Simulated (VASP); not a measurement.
# Al (I4/mmm) in VASP: single point with PBE

Aim: the single point of Al with PBE.

Program: VASP 6.6.1. These are calculated values, not measurements. Logs are shortened: lines on timing, memory, paths and dates and some standing lists are left out, and cuts for length are marked.

### Step 1. The cell of the first run

Symmetry: I4/mmm, No. 139, tetragonal system. Conventional cell: a = 2.915 Å, b = 2.915 Å, c = 3.878 Å, α = 90.00°, β = 90.00°, γ = 90.00°. Within 3.7 Å of Al (site symmetry 4/mmm) lie 12 Al at 2.83 to 2.92 Å.

### Step 2. Single point, PBE (z stretched by -4 % at fixed volume)

Input file INCAR:

```
PREC = Accurate
ENCUT = 500
EDIFF = 1E-6
ISMEAR = -1
SIGMA = 0.05
LREAL = F
LASPH = T
NELM = 120
ALGO = Normal
ISIF = 2
LWAVE = F
LCHARG = F
GGA = PE
NBANDS = 8
GGA_COMPAT = F
```

Input file KPOINTS:

```
Automatic mesh
0
Gamma
  17 17 17
```

Input file POSCAR:

```
Al
1.0
    0.0000000000      2.0614428907      1.9390015549
    2.0614428907      0.0000000000      1.9390015549
    2.0614428907      2.0614428907      0.0000000000
Al
1
Direct
    0.0000000000      0.0000000000      0.0000000000
```

Potentials or basis: VASP PAW PBE potentials, release 64 (Al).

Run with:

```console
$ cat potpaw_PBE.64/Al/POTCAR > POTCAR
$ mpirun -np 1 vasp_std > vasp.out
```

OUTCAR:

```text
PREC = Accurate
   ENCUT = 500
   EDIFF = 1E-6
   ISMEAR = -1
   LREAL = F
   LASPH = T
   NELM = 120
   ISIF = 2
   GGA = PE

 ion  position               nearest neighbor table
   1  0.000  0.000  0.000-

  LATTYP: Found a body centered tetragonal cell.
 ALAT       =     2.9153204941
 C/A-ratio  =     1.3302150202

  Lattice vectors:

 A1 = (   0.0000000000,  -2.0614428907,  -1.9390015549)
 A2 = (   0.0000000000,   2.0614428907,  -1.9390015549)
 A3 = (   2.0614428907,   0.0000000000,   1.9390015549)

Analysis of symmetry for initial positions (statically):
=====================================================================
 Subroutine PRICEL returns:
 Original cell was already a primitive cell.

 Routine SETGRP: Setting up the symmetry group for a
 body centered tetragonal supercell.

 Subroutine GETGRP returns: Found 16 space group operations
 (whereof 16 operations were pure point group operations)
 out of a pool of 16 trial point group operations.

The static configuration has the point symmetry D_4h.

Analysis of symmetry for dynamics (positions and initial velocities):
=====================================================================
 Subroutine PRICEL returns:
 Original cell was already a primitive cell.

 Routine SETGRP: Setting up the symmetry group for a
 body centered tetragonal supercell.

 Subroutine GETGRP returns: Found 16 space group operations
 (whereof 16 operations were pure point group operations)
 out of a pool of 16 trial point group operations.

The dynamic configuration has the point symmetry D_4h.

 Subroutine INISYM returns: Found 16 space group operations
 (whereof 16 operations are pure point group operations),
 and found     1 'primitive' translations

----------------------------------------------------------------------------------------

                                     Primitive cell

  volume of cell :      16.4798

  direct lattice vectors                    reciprocal lattice vectors
     0.000000000  2.061442891  1.939001555    -0.242548558  0.242548558  0.257864672
     2.061442891  0.000000000  1.939001555     0.242548558 -0.242548558  0.257864672
     2.061442891  2.061442891  0.000000000     0.242548558  0.242548558 -0.257864672

  length of vectors
     2.830066045  2.830066045  2.915320494     0.429131442  0.429131442  0.429131442

  position of ions in fractional coordinates (direct lattice)
     0.000000000  0.000000000  0.000000000

  ion indices of the primitive-cell ions
   primitive index   ion index
                 1           1

----------------------------------------------------------------------------------------

 KPOINTS: Automatic mesh

Automatic generation of k-mesh.
 Grid dimensions read from file:
 generate k-points for:   17   17   17

 Generating k-lattice:

  Cartesian coordinates                     Fractional coordinates (reciprocal lattice)
    -0.014267562  0.014267562  0.015168510     0.058823529  0.000000000  0.000000000
     0.014267562 -0.014267562  0.015168510     0.000000000  0.058823529  0.000000000
     0.014267562  0.014267562 -0.015168510    -0.000000000 -0.000000000  0.058823529

  Length of vectors
     0.025243026  0.025243026  0.025243026

  Shift w.r.t. Gamma in fractional coordinates (k-lattice)
     0.000000000  0.000000000  0.000000000

 Subroutine IBZKPT returns following result:
 ===========================================

 Found    405 irreducible k-points:

 Following reciprocal coordinates:
            Coordinates               Weight
  0.000000  0.000000  0.000000      1.000000
  0.058824  0.000000  0.000000      8.000000
  0.117647  0.000000  0.000000      8.000000
  0.176471  0.000000  0.000000      8.000000
  0.235294  0.000000  0.000000      8.000000
  0.294118  0.000000  0.000000      8.000000
[... 16 lines left out ...]
 -0.176471  0.058824  0.000000      8.000000
 -0.117647  0.058824  0.000000      8.000000
 [... further k-points ...]
   k-points           NKPTS =    405   k-points in BZ     NKDIM =    405   number of bands    NBANDS=      8
   number of dos      NEDOS =    301   number of ions     NIONS =      1
   total plane-waves  NPLWV =  13824
   dimension x,y,z NGX =    24 NGY =   24 NGZ =   24
   dimension x,y,z NGXF=    48 NGYF=   48 NGZF=   48
   ions per type =               1
   NGX,Y,Z   is equivalent  to a cutoff of  14.10, 14.10, 13.69 a.u.
   NGXF,Y,Z  is equivalent  to a cutoff of  28.20, 28.20, 27.37 a.u.
 SYSTEM =  unknown system
   PREC   = accura    normal or accurate (medium, high low for compatibility)
   ISTART =      0    job   : 0-new  1-cont  2-samecut
   ICHARG =      2    charge: 1-file 2-atom 10-const
   ISPIN  =      1    spin polarized calculation?
   LNONCOLLINEAR =      F non collinear calculations
   LSORBIT =      F    spin-orbit coupling
   LASPH  =      T    aspherical Exc in radial PAW
   ENCUT  =  500.0 eV  36.75 Ry    6.06 a.u.   5.16  5.16  5.32*2*pi/ulx,y,z
   NELM   =    120;   NELMIN=  2; NELMDL= -5     # of ELM steps
   EDIFF  = 0.1E-05   stopping-criterion for ELM
   LREAL  =      F    real-space projection
   EDIFFG = 0.1E-04   stopping-criterion for IOM
   NSW    =      0    number of steps for IOM
   IBRION =     -1    ionic relax: 0-MD 1-quasi-New 2-CG
   NFREE  =      0    steps in history (QN), initial steepest desc. (CG)
   ISIF   =      2    stress and relaxation
   ISYM   =      2    0-nonsym 1-usesym 2-fastsym
   POTIM  = 0.5000    time-step for ionic-motion
   TEBEG  =    0.0;   TEEND  =   0.0 temperature during run
   PSTRESS=    0.0 pullay stress
   NELECT =       3.0000    total number of electrons
   NUPDOWN=      -1.0000    fix difference up-down
   EMIN   =  10.00;   EMAX   =-10.00  energy-range for DOS
   EFERMI =   0.00;   METHOD = LEGACY
   ISMEAR =    -1;   SIGMA  =   0.05  broadening in eV -4-tet -1-fermi 0-gaus
   EFERMI_NEDOS =   21; number of points for ismear=-14 and -15
   IALGO  =     38    algorithm
   IMIX   =      4    mixing-type and parameters
     AMIX     =   0.40;   BMIX     =  1.00
     AMIX_MAG =   1.60;   BMIX_MAG =  1.00
  volume/ion in A,a.u.               =      16.48       111.21
  Fermi-wavevector in a.u.,A,eV,Ry     =   0.927823  1.753331 11.712643  0.860855
  Thomas-Fermi vector in A             =   2.053934
   LORBIT       =      0    0 simple, 1 ext, 2 COOP (PROOUT), +10 PAW based schemes
   GGA     = PE    functional components
   LHFCALC =     F    Hartree Fock is set to
   AEXX    =    0.0000 exact exchange contribution
   IVDW    =     0    specifies the selected vdW correction
   LEPSILON=     F    determine dielectric tensor
   LRPA    =     F    only Hartree local field effects (RPA)
 non-spin polarized calculation
  energy-cutoff  :      500.00
  volume of cell :       16.48
 maximum number of plane-waves:       435
 NGX is ok and might be reduce to    24
   NGX = 11   NGY = 11   NGZ = 11

 number of electron       3.0000000 magnetization

 Free energy of the ion-electron system (eV)
  ---------------------------------------------------
  ext. energy  EPLUGINS =         0.00000000
  ---------------------------------------------------
  free energy    TOTEN  =        -3.74063747 eV

  energy without entropy =       -3.73670547  energy(sigma->0) =       -3.73867147

 E-fermi :   7.9996     XC(G=0): -10.2009

 val. band max:        7.9752842885   @ k =  -0.4706   0.4706   0.0588
 cond. band min:       8.0241769304   @ k =   0.4706   0.0000   0.2353
 fundamental gap:      0.0488926420
 Fermi energy:         7.9996025411

 k-point     1 :       0.0000    0.0000    0.0000
  band No.  band energies     occupation
      1      -3.1295      2.00000
      2      20.4720      0.00000
      3      20.4720      0.00000
      4      21.1191      0.00000
      5      22.0331      0.00000
      6      22.2340      0.00000
      7      22.2340      0.00000
      8      24.5475      0.00000

 k-point     2 :       0.0588    0.0000    0.0000
  band No.  band energies     occupation
      1      -3.0352      2.00000
      2      19.0020      0.00000
      3      20.1192      0.00000
      4      20.5928      0.00000
      5      22.5319      0.00000
      6      22.7174      0.00000
      7      22.8161      0.00000
      8      25.5396      0.00000

 k-point     3 :       0.1176    0.0000    0.0000
  band No.  band energies     occupation
      1      -2.7526      2.00000
      2      16.6590      0.00000
      3      19.5302      0.00000
      4      20.0629      0.00000
      5      22.7998      0.00000
      6      23.5004      0.00000
      7      23.5285      0.00000
      8      24.9066      0.00000

 k-point     4 :       0.1765    0.0000    0.0000
  band No.  band energies     occupation
      1      -2.2830      2.00000
      2      14.2988      0.00000
      3      19.0095      0.00000
      4      19.6464      0.00000
      5      22.6420      0.00000
      6      23.1039      0.00000
      7      24.2382      0.00000
      8      25.4119      0.00000

 k-point     5 :       0.2353    0.0000    0.0000
  band No.  band energies     occupation
      1      -1.6280      2.00000
      2      12.0284      0.00000
      3      18.6198      0.00000
      4      19.3673      0.00000
      5      22.0612      0.00000
      6      22.4959      0.00000
      7      23.5228      0.00000
      8      26.2912      0.00000

 k-point     6 :       0.2941    0.0000    0.0000
  band No.  band energies     occupation
      1      -0.7904      2.00000
      2       9.8823      0.00000
      3      18.3779      0.00000
      4      19.2327      0.00000
      5      21.0770      0.00000
      6      22.3846      0.00000
      7      22.5856      0.00000
      8      26.5572      0.00000

 k-point     7 :       0.3529    0.0000    0.0000
  band No.  band energies     occupation
      1       0.2269      2.00000
      2       7.8772      1.84087
      3      18.2901      0.00000
      4      19.2457      0.00000
      5      20.2249      0.00000
      6      21.5850      0.00000
      7      22.5770      0.00000
      8      25.5298      0.00000

 k-point     8 :       0.4118    0.0000    0.0000
  band No.  band energies     occupation
      1       1.4198      2.00000
      2       6.0233      2.00000
      3      18.3587      0.00000
      4      19.4084      0.00000
      5      19.5234      0.00000
      6      20.8189      0.00000
      7      22.8355      0.00000
      8      24.6246      0.00000

 k-point     9 :       0.4706    0.0000    0.0000
  band No.  band energies     occupation
      1       2.7807      2.00000
      2       4.3312      2.00000
      3      18.5827      0.00000
      4      18.9815      0.00000
      5      19.7191      0.00000
      6      20.2029      0.00000
      7      23.2661      0.00000
      8      23.8652      0.00000

 k-point    10 :       0.0588    0.0588    0.0000
  band No.  band energies     occupation
      1      -2.9933      2.00000
      2      19.3123      0.00000
      3      19.3123      0.00000
      4      20.0767      0.00000
      5      21.6720      0.00000
      6      23.5768      0.00000
      7      23.5768      0.00000
      8      25.8608      0.00000
[... 78 lines left out ...]
 k-point    18 :      -0.4706    0.0588    0.0000
  band No.  band energies     occupation
      1       3.2634      2.00000
      2       3.9807      2.00000
      3      17.6435      0.00000
      4      18.6899      0.00000
      5      19.5169      0.00000
      6      20.0417      0.00000
      7      23.4191      0.00000
      8      25.5964      0.00000

 k-point    19 :      -0.4118    0.0588    0.0000
  band No.  band energies     occupation
      1       1.8660      2.00000
      2       5.6162      2.00000
      3      18.1440      0.00000
      4      18.2246      0.00000
      5      19.7722      0.00000
      6      20.0544      0.00000
      7      23.0598      0.00000
      8      26.3364      0.00000

 k-point    20 :      -0.3529    0.0588    0.0000
  band No.  band energies     occupation
      1       0.6260      2.00000
      2       7.4236      1.99998
      3      17.9153      0.00000
      4      18.7971      0.00000
      5      19.6664      0.00000
      6      20.7509      0.00000
      7      22.8621      0.00000
      8      27.2008      0.00000

 k-point    21 :      -0.2941    0.0588    0.0000
  band No.  band energies     occupation
      1      -0.4400      2.00000
      2       9.3827      0.00000
      3      17.7658      0.00000
      4      19.5168      0.00000
      5      19.8042      0.00000
      6      21.5929      0.00000
      7      22.8246      0.00000
      8      27.8302      0.00000

 k-point    22 :      -0.2353    0.0588    0.0000
  band No.  band energies     occupation
      1      -1.3274      2.00000
      2      11.4816      0.00000
      3      17.7787      0.00000
      4      19.8383      0.00000
      5      20.6345      0.00000
      6      22.5208      0.00000
      7      22.9734      0.00000
      8      26.1460      0.00000

 k-point    23 :      -0.1765    0.0588    0.0000
  band No.  band energies     occupation
      1      -2.0330      2.00000
      2      13.6984      0.00000
      3      17.9601      0.00000
      4      20.1698      0.00000
      5      21.6933      0.00000
      6      23.0013      0.00000
      7      23.7706      0.00000
      8      24.6707      0.00000

 k-point    24 :      -0.1176    0.0588    0.0000
  band No.  band energies     occupation
      1      -2.5540      2.00000
      2      15.9746      0.00000
      3      18.3351      0.00000
      4      20.5644      0.00000
      5      22.5335      0.00000
      6      23.1743      0.00000
      7      23.7910      0.00000
      8      24.6537      0.00000

 [... further k-points ...]

------------------------ aborting loop because EDIFF is reached ----------------------------------------

  FORCE on cell =-STRESS in cart. coord.  units (eV):
  Direction    XX          YY          ZZ          XY          YZ          ZX
  --------------------------------------------------------------------------------------
  -------------------------------------------------------------------------------------
  Total       -0.0809839     -0.0809839      0.2834650      0.0000000      0.0000000      0.0000000
  in kB       -7.8733307     -7.8733307     27.5587376      0.0000000      0.0000000      0.0000000
  external PRESSURE =       3.9373587 kB  Pullay stress =       0.0000000 kB

 VOLUME and BASIS-vectors are now :
 -----------------------------------------------------------------------------
  energy-cutoff  :      500.00
  volume of cell :       16.48
      direct lattice vectors                 reciprocal lattice vectors
     0.000000000  2.061442891  1.939001555    -0.242548558  0.242548558  0.257864672
     2.061442891  0.000000000  1.939001555     0.242548558 -0.242548558  0.257864672
     2.061442891  2.061442891  0.000000000     0.242548558  0.242548558 -0.257864672

 POSITION                                       TOTAL-FORCE (eV/Angst)
 -----------------------------------------------------------------------------------
      0.00000      0.00000      0.00000        -0.000000      0.000000      0.000000
 -----------------------------------------------------------------------------------
    total drift:                                0.000000     -0.000000     -0.000000

  FREE ENERGIE OF THE ION-ELECTRON SYSTEM (eV)
  ---------------------------------------------------
  free  energy   TOTEN  =        -3.7406374701 eV

  energy  without entropy=       -3.7367054700  energy(sigma->0) =       -3.73867147
```

It took 45 s on 1 thread of Intel Xeon Platinum 8375C at 2.90GHz (Ice Lake), shared host; peak memory 0.16 GiB.

Results:

| Property | Result |
| --- | --- |
| Free energy | -3.7406 eV |
| Pressure | 0.4 GPa |
| Band gap on the k mesh | zero (an odd number of electrons rules out a gap without spin polarisation) |

Stress tensor (GPa, compression positive):
```
-0.79  0.00  0.00
 0.00 -0.79  0.00
 0.00  0.00  2.76
```

Levels at points of the mesh, in eV from the Fermi level:
| k point | band 1 | band 2 | band 3 | band 4 |
| --- | --- | --- | --- | --- |
| (0.00, 0.00, 0.00) | -11.13 | 12.47 | 12.47 | 13.12 |
